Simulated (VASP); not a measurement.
# MgS (R3m) in VASP: further runs

The runs below take MgS through single point, relaxation of the atoms, with PBEsol.

Everything below comes from runs of VASP 6.6.1. Logs are shortened: lines on timing, memory, paths and dates and some standing lists are left out, and cuts for length are marked.

## 1. The cell of the first run

The structure is trigonal, space group R3m (No. 160). The conventional cell has a = 4.006 Å, b = 4.006 Å, c = 9.691 Å, α = 90.00°, β = 90.00°, γ = 120.00°. Within 3.2 Å of Mg (site symmetry 3m) lie 4 S at 2.44 Å. S (site symmetry 3m) has 4 Mg at 2.44 Å within 3.2 Å.

## 2. Single point, PBEsol (strained cell)

INCAR reads:

```
  ALGO = Normal
  EDIFF = 1E-6
  ENCUT = 600
  GGA = PS
  GGA_COMPAT = False
  ISIF = 2
  ISMEAR = 0
  LASPH = True
  LCHARG = False
  LREAL = False
  LWAVE = False
  NBANDS = 11
  NELM = 120
  PREC = Accurate
  SIGMA = 0.02
```

KPOINTS reads:

```
k-points
0
Gamma
  6 6 6
```

POSCAR reads:

```
MgS
1.0
   -0.0235475128      2.8092182776      2.8092182776
    2.8092182776     -0.0235475128      2.8092182776
    2.8092182776      2.8092182776     -0.0235475128
Mg S
1 1
Direct
   -0.0008402559     -0.0008402559     -0.0008402559
    0.2508402559      0.2508402559      0.2508402559
```

Potentials or basis: VASP PAW PBE potentials, release 64 (Mg, S).

Run with:

```
> cat potpaw_PBE.64/Mg/POTCAR potpaw_PBE.64/S/POTCAR > POTCAR
> mpirun -np 1 vasp_std > vasp.out
```

OUTCAR:

```text
EDIFF = 1E-6
   ENCUT = 600
   GGA = PS
   ISIF = 2
   ISMEAR = 0
   LASPH = True
   LREAL = False
   NELM = 120
   PREC = Accurate

 ion  position               nearest neighbor table
   1  0.999  0.999  0.999-   2 2.44   2 2.44   2 2.44   2 2.44
   2  0.251  0.251  0.251-   1 2.44   1 2.44   1 2.44   1 2.44

  LATTYP: Found a trigonal (rhomboedric) cell.
 ALAT       =     3.9729043718
 COS(alpha) =     0.4916005000

  Lattice vectors:

 A1 = (  -0.0235475128,   2.8092182776,   2.8092182776)
 A2 = (   2.8092182776,  -0.0235475128,   2.8092182776)
 A3 = (   2.8092182776,   2.8092182776,  -0.0235475128)

Analysis of symmetry for initial positions (statically):
=====================================================================
 Subroutine PRICEL returns:
 Original cell was already a primitive cell.

 Routine SETGRP: Setting up the symmetry group for a
 trigonal (rhombohedral) supercell.

 Subroutine GETGRP returns: Found  6 space group operations
 (whereof  6 operations were pure point group operations)
 out of a pool of 12 trial point group operations.

The static configuration has the point symmetry C_3v.

Analysis of symmetry for dynamics (positions and initial velocities):
=====================================================================
 Subroutine PRICEL returns:
 Original cell was already a primitive cell.

 Routine SETGRP: Setting up the symmetry group for a
 trigonal (rhombohedral) supercell.

 Subroutine GETGRP returns: Found  6 space group operations
 (whereof  6 operations were pure point group operations)
 out of a pool of 12 trial point group operations.

The dynamic configuration has the point symmetry C_3v.

 Subroutine INISYM returns: Found  6 space group operations
 (whereof  6 operations are pure point group operations),
 and found     1 'primitive' translations

----------------------------------------------------------------------------------------

                                     Primitive cell

  volume of cell :      44.8965

  direct lattice vectors                    reciprocal lattice vectors
    -0.023547513  2.809218278  2.809218278    -0.175763074  0.177248814  0.177248814
     2.809218278 -0.023547513  2.809218278     0.177248814 -0.175763074  0.177248814
     2.809218278  2.809218278 -0.023547513     0.177248814  0.177248814 -0.175763074

  length of vectors
     3.972904372  3.972904372  3.972904372     0.306148563  0.306148563  0.306148563

  position of ions in fractional coordinates (direct lattice)
     0.999159744  0.999159744  0.999159744
     0.250840256  0.250840256  0.250840256

  ion indices of the primitive-cell ions
   primitive index   ion index
                 1           1
                 2           2

----------------------------------------------------------------------------------------

 KPOINTS: k-points

Automatic generation of k-mesh.
 Grid dimensions read from file:
 generate k-points for:    6    6    6

 Generating k-lattice:

  Cartesian coordinates                     Fractional coordinates (reciprocal lattice)
    -0.029293846  0.029541469  0.029541469     0.166666667 -0.000000000 -0.000000000
     0.029541469 -0.029293846  0.029541469    -0.000000000  0.166666667 -0.000000000
     0.029541469  0.029541469 -0.029293846    -0.000000000 -0.000000000  0.166666667

  Length of vectors
     0.051024760  0.051024760  0.051024760

  Shift w.r.t. Gamma in fractional coordinates (k-lattice)
     0.000000000  0.000000000  0.000000000

 Subroutine IBZKPT returns following result:
 ===========================================

 Found     32 irreducible k-points:

 Following reciprocal coordinates:
            Coordinates               Weight
  0.000000  0.000000  0.000000      1.000000
  0.166667  0.000000 -0.000000      6.000000
  0.333333  0.000000 -0.000000      6.000000
  0.500000  0.000000  0.000000      3.000000
  0.166667  0.166667  0.000000      6.000000
  0.333333  0.166667  0.000000     12.000000
[... 16 lines left out ...]
  0.500000  0.500000  0.166667      6.000000
 -0.333333  0.500000  0.166667     12.000000
 [... further k-points ...]
   k-points           NKPTS =     32   k-points in BZ     NKDIM =     32   number of bands    NBANDS=     11
   number of dos      NEDOS =    301   number of ions     NIONS =      2
   total plane-waves  NPLWV =  32768
   dimension x,y,z NGX =    32 NGY =   32 NGZ =   32
   dimension x,y,z NGXF=    64 NGYF=   64 NGZF=   64
   ions per type =               1   1
   NGX,Y,Z   is equivalent  to a cutoff of  13.39, 13.39, 13.39 a.u.
   NGXF,Y,Z  is equivalent  to a cutoff of  26.78, 26.78, 26.78 a.u.
 SYSTEM =  unknown system
   PREC   = accura    normal or accurate (medium, high low for compatibility)
   ISTART =      0    job   : 0-new  1-cont  2-samecut
   ICHARG =      2    charge: 1-file 2-atom 10-const
   ISPIN  =      1    spin polarized calculation?
   LNONCOLLINEAR =      F non collinear calculations
   LSORBIT =      F    spin-orbit coupling
   LASPH  =      T    aspherical Exc in radial PAW
   ENCUT  =  600.0 eV  44.10 Ry    6.64 a.u.   7.93  7.93  7.93*2*pi/ulx,y,z
   NELM   =    120;   NELMIN=  2; NELMDL= -5     # of ELM steps
   EDIFF  = 0.1E-05   stopping-criterion for ELM
   LREAL  =      F    real-space projection
   EDIFFG = 0.1E-04   stopping-criterion for IOM
   NSW    =      0    number of steps for IOM
   IBRION =     -1    ionic relax: 0-MD 1-quasi-New 2-CG
   NFREE  =      0    steps in history (QN), initial steepest desc. (CG)
   ISIF   =      2    stress and relaxation
   ISYM   =      2    0-nonsym 1-usesym 2-fastsym
   POTIM  = 0.5000    time-step for ionic-motion
   TEBEG  =    0.0;   TEEND  =   0.0 temperature during run
   PSTRESS=    0.0 pullay stress
   NELECT =       8.0000    total number of electrons
   NUPDOWN=      -1.0000    fix difference up-down
   EMIN   =  10.00;   EMAX   =-10.00  energy-range for DOS
   EFERMI =   0.00;   METHOD = LEGACY
   ISMEAR =     0;   SIGMA  =   0.02  broadening in eV -4-tet -1-fermi 0-gaus
   EFERMI_NEDOS =   21; number of points for ismear=-14 and -15
   IALGO  =     38    algorithm
   IMIX   =      4    mixing-type and parameters
     AMIX     =   0.40;   BMIX     =  1.00
     AMIX_MAG =   1.60;   BMIX_MAG =  1.00
  volume/ion in A,a.u.               =      22.45       151.49
  Fermi-wavevector in a.u.,A,eV,Ry     =   0.921228  1.740869 11.546739  0.848661
  Thomas-Fermi vector in A             =   2.046621
   LORBIT       =      0    0 simple, 1 ext, 2 COOP (PROOUT), +10 PAW based schemes
   GGA     = PS    functional components
   LHFCALC =     F    Hartree Fock is set to
   AEXX    =    0.0000 exact exchange contribution
   IVDW    =     0    specifies the selected vdW correction
   LEPSILON=     F    determine dielectric tensor
   LRPA    =     F    only Hartree local field effects (RPA)
 non-spin polarized calculation
 Gauss-broadening in eV      SIGMA  =   0.02
  energy-cutoff  :      600.00
  volume of cell :       44.90
 maximum number of plane-waves:      1512
   NGX = 15   NGY = 15   NGZ = 15

 number of electron       8.0000000 magnetization

 Free energy of the ion-electron system (eV)
  ---------------------------------------------------
  ext. energy  EPLUGINS =         0.00000000
  ---------------------------------------------------
  free energy    TOTEN  =        -8.91651665 eV

  energy without entropy =       -8.91651665  energy(sigma->0) =       -8.91651665

 E-fermi :   1.2907     XC(G=0):  -8.6176

 val. band max:        1.1188481617   @ k =   0.0000   0.0000   0.0000
 cond. band min:       4.4137581102   @ k =   0.0000   0.0000   0.0000
 fundamental gap:      3.2949099484
 Fermi energy:         1.2906527385

 k-point     1 :       0.0000    0.0000    0.0000
  band No.  band energies     occupation
      1     -10.2358      2.00000
      2       1.0442      2.00000
      3       1.0442      2.00000
      4       1.1188      2.00000
      5       4.4138      0.00000
      6       8.9120      0.00000
      7       8.9120      0.00000
      8       9.0832      0.00000
      9      11.8751      0.00000
     10      11.8751      0.00000
     11      14.6967      0.00000

 k-point     2 :       0.1667    0.0000   -0.0000
  band No.  band energies     occupation
      1     -10.0803      2.00000
      2      -0.0514      2.00000
      3       0.9574      2.00000
      4       1.0172      2.00000
      5       5.4401      0.00000
      6       8.6832      0.00000
      7       9.1708      0.00000
      8       9.3077      0.00000
      9      11.2339      0.00000
     10      11.2955      0.00000
     11      13.7062      0.00000

 k-point     3 :       0.3333    0.0000   -0.0000
  band No.  band energies     occupation
      1      -9.7315      2.00000
      2      -1.5372      2.00000
      3       0.8000      2.00000
      4       0.8474      2.00000
      5       6.1395      0.00000
      6       8.8965      0.00000
      7       8.9841      0.00000
      8       9.1403      0.00000
      9      12.1560      0.00000
     10      12.3117      0.00000
     11      13.0776      0.00000

 k-point     4 :       0.5000    0.0000    0.0000
  band No.  band energies     occupation
      1      -9.5324      2.00000
      2      -2.1601      2.00000
      3       0.7282      2.00000
      4       0.7699      2.00000
      5       6.1182      0.00000
      6       8.6026      0.00000
      7       8.6936      0.00000
      8       9.5372      0.00000
      9      13.8549      0.00000
     10      14.1603      0.00000
     11      14.3192      0.00000

 k-point     5 :       0.1667    0.1667    0.0000
  band No.  band energies     occupation
      1     -10.0269      2.00000
      2      -0.0107      2.00000
      3       0.7297      2.00000
      4       0.7885      2.00000
      5       5.7652      0.00000
      6       8.1005      0.00000
      7       9.6641      0.00000
      8       9.7504      0.00000
      9       9.8041      0.00000
     10      12.3481      0.00000
     11      15.6661      0.00000
[... 211 lines left out ...]
 k-point    21 :      -0.3333    0.3333    0.1667
  band No.  band energies     occupation
      1      -9.3520      2.00000
      2      -1.5436      2.00000
      3      -0.6494      2.00000
      4       0.1497      2.00000
      5       6.7002      0.00000
      6       8.0480      0.00000
      7       9.4359      0.00000
      8      10.3330      0.00000
      9      12.3059      0.00000
     10      14.0103      0.00000
     11      15.2635      0.00000

 k-point    22 :      -0.1667    0.3333    0.1667
  band No.  band energies     occupation
      1      -9.4918      2.00000
      2      -1.4381      2.00000
      3      -0.2898      2.00000
      4       0.3666      2.00000
      5       6.6279      0.00000
      6       8.1251      0.00000
      7       8.5303      0.00000
      8      10.8428      0.00000
      9      11.7333      0.00000
     10      14.5046      0.00000
     11      15.3490      0.00000

 k-point    23 :       0.5000    0.5000    0.1667
  band No.  band energies     occupation
      1      -9.3539      2.00000
      2      -1.6091      2.00000
      3      -0.3241      2.00000
      4       0.1283      2.00000
      5       5.4754      0.00000
      6       7.4142      0.00000
      7      10.4369      0.00000
      8      11.3670      0.00000
      9      12.8477      0.00000
     10      14.7238      0.00000
     11      15.6970      0.00000

 k-point    24 :      -0.3333    0.5000    0.1667
  band No.  band energies     occupation
      1      -9.2897      2.00000
      2      -1.4970      2.00000
      3      -0.5394      2.00000
      4      -0.2350      2.00000
      5       5.8930      0.00000
      6       7.8554      0.00000
      7      10.3462      0.00000
      8      10.4851      0.00000
      9      13.5614      0.00000
     10      14.8817      0.00000
     11      14.9719      0.00000

 [... further k-points ...]

------------------------ aborting loop because EDIFF is reached ----------------------------------------

  FORCE on cell =-STRESS in cart. coord.  units (eV):
  Direction    XX          YY          ZZ          XY          YZ          ZX
  --------------------------------------------------------------------------------------
  -------------------------------------------------------------------------------------
  Total        0.0657741      0.0657741      0.0657741      0.0645061      0.0645061      0.0645061
  in kB        2.3472135      2.3472135      2.3472135      2.3019639      2.3019639      2.3019639
  external PRESSURE =       2.3472135 kB  Pullay stress =       0.0000000 kB

 VOLUME and BASIS-vectors are now :
 -----------------------------------------------------------------------------
  energy-cutoff  :      600.00
  volume of cell :       44.90
      direct lattice vectors                 reciprocal lattice vectors
    -0.023547513  2.809218278  2.809218278    -0.175763074  0.177248814  0.177248814
     2.809218278 -0.023547513  2.809218278     0.177248814 -0.175763074  0.177248814
     2.809218278  2.809218278 -0.023547513     0.177248814  0.177248814 -0.175763074

 POSITION                                       TOTAL-FORCE (eV/Angst)
 -----------------------------------------------------------------------------------
      5.59019      5.59019      5.59019        -0.000197     -0.000197     -0.000197
      1.40342      1.40342      1.40342         0.000197      0.000197      0.000197
 -----------------------------------------------------------------------------------
    total drift:                                0.000038      0.000038      0.000038

  FREE ENERGIE OF THE ION-ELECTRON SYSTEM (eV)
  ---------------------------------------------------
  free  energy   TOTEN  =        -8.9165166516 eV

  energy  without entropy=       -8.9165166516  energy(sigma->0) =       -8.91651665
```

Wall time 13 s (1 thread of Intel Xeon (Emerald Rapids), shared host); peak memory 0.18 GiB.

What came out:

```yaml
Free_energy: -8.9165 eV
Pressure: 0.2 GPa
Band_gap_on_the_k_mesh: 3.29 eV
```

Levels at points of the mesh, in eV from the valence-band top:
| k point | band 1 | band 2 | band 3 | band 4 | band 5 | band 6 | band 7 | band 8 |
| --- | --- | --- | --- | --- | --- | --- | --- | --- |
| (0.00, 0.00, 0.00) | -11.35 | -0.07 | -0.07 | 0.00 | 3.29 | 7.79 | 7.79 | 7.96 |
| (0.50, 0.00, 0.00) | -10.65 | -3.28 | -0.39 | -0.35 | 5.00 | 7.48 | 7.57 | 8.42 |
| (0.50, 0.50, 0.00) | -10.42 | -2.93 | -1.15 | -1.07 | 3.65 | 5.51 | 11.07 | 12.17 |
| (0.50, 0.50, 0.50) | -10.62 | -3.25 | -0.43 | -0.43 | 4.93 | 7.43 | 7.43 | 8.43 |

Caveat: the cell differs from its parent crystal (strained cell); the PAW data sets were made with another functional, which shifts forces and pressure a little.

## 3. Relaxation of the atoms, PBEsol (strained cell)

INCAR reads:

```
SYSTEM = MgS
PREC = Accurate ; ENCUT = 520
EDIFF = 1E-7 ; ISMEAR = 0
SIGMA = 0.02 ; LREAL = .False.
LASPH = .True. ; NELM = 120
ALGO = Normal ; ISIF = 2
LWAVE = .False. ; LCHARG = .False.
GGA = PS ; IBRION = 2
NSW = 60 ; EDIFFG = -0.002
GGA_COMPAT = .False. ; NELMIN = 4
```

KPOINTS reads:

```
Automatic mesh
0
Gamma
  6 6 6
  0 0 0
```

POSCAR reads:

```
MgS
1.0
   -0.0244352684      2.8096621554      2.8096621554
    2.8096621554     -0.0244352684      2.8096621554
    2.8096621554      2.8096621554     -0.0244352684
Mg S
1 1
Direct
   -0.0008402559     -0.0008402559     -0.0008402559
    0.2508402559      0.2508402559      0.2508402559
```

Potentials or basis: VASP PAW PBE potentials, release 64 (Mg, S).

Run with:

```
> cat potpaw_PBE.64/Mg/POTCAR potpaw_PBE.64/S/POTCAR > POTCAR
> mpirun -np 1 vasp_std > vasp.out
```

Run time: 17 s. Hardware: 1 thread of Intel Xeon (Emerald Rapids), shared host; peak memory 0.17 GiB.

It converged, with:

```
Free energy               : -8.9160 eV
Energy gained by relaxing : 0.0 meV/atom
Ionic steps               : 2
Pressure after relaxing   : 0.2 GPa
Band gap on the k mesh    : 3.29 eV
```

Stress tensor (GPa, compression positive):
```
0.16 0.24 0.24
0.24 0.16 0.24
0.24 0.24 0.16
```

Final structure:
```
Mg S
1.0
    -0.02444    2.80966    2.80966
     2.80966   -0.02444    2.80966
     2.80966    2.80966   -0.02444
Mg S
1 1
Direct
  0.99914 0.99914 0.99914
  0.25086 0.25086 0.25086
```

Levels at points of the mesh, in eV from the valence-band top:
```csv
k point,band 1,band 2,band 3,band 4,band 5,band 6,band 7,band 8
"(0.00, 0.00, 0.00)",-11.35,-0.08,-0.08,0.00,3.29,7.79,7.79,7.96
"(0.50, 0.00, 0.00)",-10.65,-3.28,-0.39,-0.35,5.00,7.48,7.57,8.41
"(0.50, 0.50, 0.00)",-10.42,-2.93,-1.15,-1.07,3.65,5.51,11.06,12.17
"(0.50, 0.50, 0.50)",-10.62,-3.24,-0.43,-0.43,4.92,7.43,7.43,8.42
```

Caveat: the cell differs from its parent crystal (strained cell); the PAW data sets were made with another functional, which shifts forces and pressure a little. A k mesh can miss the band edges.

## 4. Single point, PBEsol

INCAR reads:

```
SYSTEM = MgS
  ALGO = Normal
  EDIFF = 1E-6
  ENCUT = 600
  GGA = PS
  GGA_COMPAT = .False.
  ISIF = 2
  ISMEAR = 0
  LASPH = .True.
  LCHARG = .False.
  LREAL = .False.
  LWAVE = .False.
  NBANDS = 11
  NELM = 120
  PREC = Accurate
  SIGMA = 0.01
```

KPOINTS reads:

```
k-points
0
Gamma
  6 6 6
  0 0 0
```

POSCAR reads:

```
MgS
1.0
   -0.0244352684      2.8096621554      2.8096621554
    2.8096621554     -0.0244352684      2.8096621554
    2.8096621554      2.8096621554     -0.0244352684
Mg S
1 1
Direct
   -0.0008555579     -0.0008555579     -0.0008555579
    0.2508555579      0.2508555579      0.2508555579
```

Run with:

```
> cat potpaw_PBE.64/Mg/POTCAR potpaw_PBE.64/S/POTCAR > POTCAR
> mpirun -np 1 vasp_std > vasp.out
```

Run time: 8.7 s. Hardware: 1 thread of Intel Xeon 8481C, shared host; peak memory 0.18 GiB.

The run converged. Its results:

```
Free energy            : -8.9165 eV
Pressure               : 0.2 GPa
Band gap on the k mesh : 3.29 eV
```

Stress tensor (GPa, compression positive):
```
0.18 0.24 0.24
0.24 0.18 0.24
0.24 0.24 0.18
```

Levels at points of the mesh, in eV from the valence-band top:
```tsv
k point	band 1	band 2	band 3	band 4	band 5	band 6	band 7	band 8	band 9
(0.00, 0.00, 0.00)	-11.35	-0.08	-0.08	0.00	3.29	7.79	7.79	7.96	10.75
(0.50, 0.00, 0.00)	-10.65	-3.28	-0.39	-0.35	5.00	7.48	7.57	8.41	12.73
(0.50, 0.50, 0.00)	-10.42	-2.93	-1.15	-1.07	3.65	5.51	11.06	12.16	12.21
(0.50, 0.50, 0.50)	-10.62	-3.24	-0.43	-0.43	4.92	7.43	7.43	8.42	12.74
```

Caveat: the PAW data sets were made with another functional, which shifts forces and pressure a little. A k mesh can miss the band edges.

## 5. Overview

```tsv
task	cell	cutoff (eV)	smearing	gap on the mesh (eV)	pressure (GPa)
single point	a = 3.973 Å, angles 60.6°, 2 atoms	600	gaussian 0.02 eV	3.29	0.2
relaxation of the atoms	atoms relaxed from a = 3.974 Å, angles 60.6°, 2 atoms	520	gaussian 0.02 eV	3.29	0.2
single point	a = 3.974 Å, angles 60.6°, 2 atoms	600	gaussian 0.01 eV	3.29	0.2
```

Alike in all rows: level PBEsol; potentials or basis VASP PAW PBE potentials, release 64 (Mg, S); no spin polarisation; k mesh 6 × 6 × 6.

Caveats: the PAW data sets were made with another functional, which shifts forces and pressure a little.

Absolute energies hang on the potentials; compare differences alone.
